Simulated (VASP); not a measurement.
Here is a VASP 6.6.1 calculation.

Contents of INCAR:

```
SYSTEM = GaN
ALGO     = Normal         ! electronic algorithm
DIPOL    = 0.5 0.5 0.383
EDIFF    = 1E-6           ! SCF threshold, eV
ENCUT    = 520            ! plane-wave cutoff, eV
GGA      = PE             ! functional
GGA_COMPAT= .FALSE.      
IDIPOL   = 3            
ISIF     = 2              ! what is computed and relaxed
ISMEAR   = 0              ! smearing method
KPAR     = 4            
LASPH    = .TRUE.         ! aspherical terms in the spheres
LCHARG   = .FALSE.        ! write CHGCAR
LDIPOL   = .TRUE.       
LREAL    = .FALSE.        ! projectors in reciprocal space
LWAVE    = .FALSE.        ! write WAVECAR
NBANDS   = 126            ! bands
NELM     = 120            ! most SCF steps
NELMDL   = -8           
PREC     = Accurate       ! precision mode
SIGMA    = 0.1            ! smearing width, eV
```

Contents of KPOINTS:

```
k-points
0
G
  7 7 1
  0 0 0
```

POSCAR

```
GaN
1.0
    6.1520446281      0.0000000000      0.0000000000
   -2.7846162569      5.4857602397      0.0000000000
    0.0000000000      0.0000000000     28.0535102763
Ga N
12 12
Direct
   -0.0060046129      1.0060046129      0.2764721465
    0.4939953871      0.5060046129      0.2764721465
    0.5115236002      0.9884763998      0.2959668196
    0.0115236002      0.4884763998      0.2959668196
    0.7581746579      0.7418253421      0.3676718142
    0.2581746579      0.2418253421      0.3676718142
    0.2604102344      0.7395897656      0.3982000340
    0.7604102344      0.2395897656      0.3982000340
    0.5112865486      0.4887134514      0.4663854871
    0.0112865486      0.9887134514      0.4663854871
    0.0088863774      0.4911136226      0.4982011988
    0.5088863774      0.9911136226      0.4982011988
    0.8213009862      0.1786990138      0.2673578668
    0.3213009862      0.6786990138      0.2673578668
    0.3238148046      0.1761851954      0.2987798186
    0.8238148046      0.6761851954      0.2987798186
    0.5710361981      0.9289638019      0.3660414712
    0.0710361981      0.4289638019      0.3660414712
    0.0721199829      0.9278800171      0.3987592203
    0.5721199829      0.4278800171      0.3987592203
    0.3238833653      0.6761166347      0.4654910996
    0.8238833653      0.1761166347      0.4654910996
    0.8251770206      0.6748229794      0.4957114588
    0.3251770206      0.1748229794      0.4957114588
```

Potentials or basis: VASP PAW PBE potentials, release 64 (Ga_d, N).

Launch:

```console
$ cat potpaw_PBE.64/Ga_d/POTCAR potpaw_PBE.64/N/POTCAR > POTCAR
$ mpirun -np 4 vasp_std > vasp.out
```

Question: Estimate the band gap on the k mesh.

Answer: 0.86 eV.

Question: What does it give for the largest force?

Answer: 2.327 eV/Å.

Forces on the atoms (eV/Å):
```
Ga   0.026 -0.016  0.028
Ga   0.026 -0.016  0.028
Ga  -0.041  0.025 -0.042
Ga  -0.041  0.025 -0.042
Ga   0.145 -0.089  0.119
Ga   0.145 -0.089  0.119
Ga  -0.309  0.189 -0.129
Ga  -0.309  0.189 -0.129
Ga   0.756 -0.464  0.818
Ga   0.756 -0.464  0.818
Ga  -1.312  0.805 -1.745
Ga  -1.312  0.805 -1.745
N    0.005 -0.003  0.027
N    0.005 -0.003  0.027
N   -0.004  0.003 -0.097
N   -0.004  0.003 -0.097
N    0.010 -0.006  0.135
N    0.010 -0.006  0.135
N   -0.045  0.028 -0.380
N   -0.045  0.028 -0.380
N    0.226 -0.139  1.113
N    0.226 -0.139  1.113
N    0.543 -0.333  0.153
N    0.543 -0.333  0.153
```

Cost: the PBE single point behind this (24 atoms in its input) needed 42 min of wall time on 4 MPI ranks of virtual AMD Turin. The host was shared with other jobs.
